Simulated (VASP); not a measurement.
Crystal: Co.

```
Co
1.0
     2.48736    0.00000    0.00000
    -1.24368    2.15412    0.00000
     0.00000    0.00000    4.06329
Co
2
Cartesian
  0.0000 1.4361 3.0074
  1.2437 0.7180 1.0559
```

Base run:

- Program: VASP 6.6.1
- Functional: PBE
- Potentials or basis: VASP PAW PBE potentials, release 64 (Co_sv)
- Cutoff: 690 eV
- k mesh: 10 × 10 × 6
- Occupations: fermi-dirac, width 0.05 eV
- Spin: collinear spin, ferromagnetic start
- Starting moments: [2.0, 2.0] μB
- Fixed moment: 4 μB

Its results: pressure 7.0 GPa; site moments Co +2.00 μB; largest force 0.536 eV/Å.

The run is repeated on the same cell with these changes: fixed moment from 4 μB to 1 μB; moments at the start from [2.0, 2.0] to [0.5, 0.5]. What comes out?

Pressure -11.2 GPa; site moments Co +0.53 μB; largest force 0.608 eV/Å.

Caveats: the total moment is fixed, so each spin has its own Fermi level and the state may be an excited one; the cell stands under pressure (at least some runs); the cell stands under tension (at least some runs).

Cost: of two timed runs behind this (PBE single point; inputs of 2 atoms), the shorter took 84 s of wall time and the longer 2.3 min, on one MPI rank of AMD EPYC 7R13 (Zen 3) or Intel Xeon Platinum 8488C (Sapphire Rapids). Launch command: `mpirun -np 1 vasp_std > vasp.out`. The hosts were shared, so the times are rough.
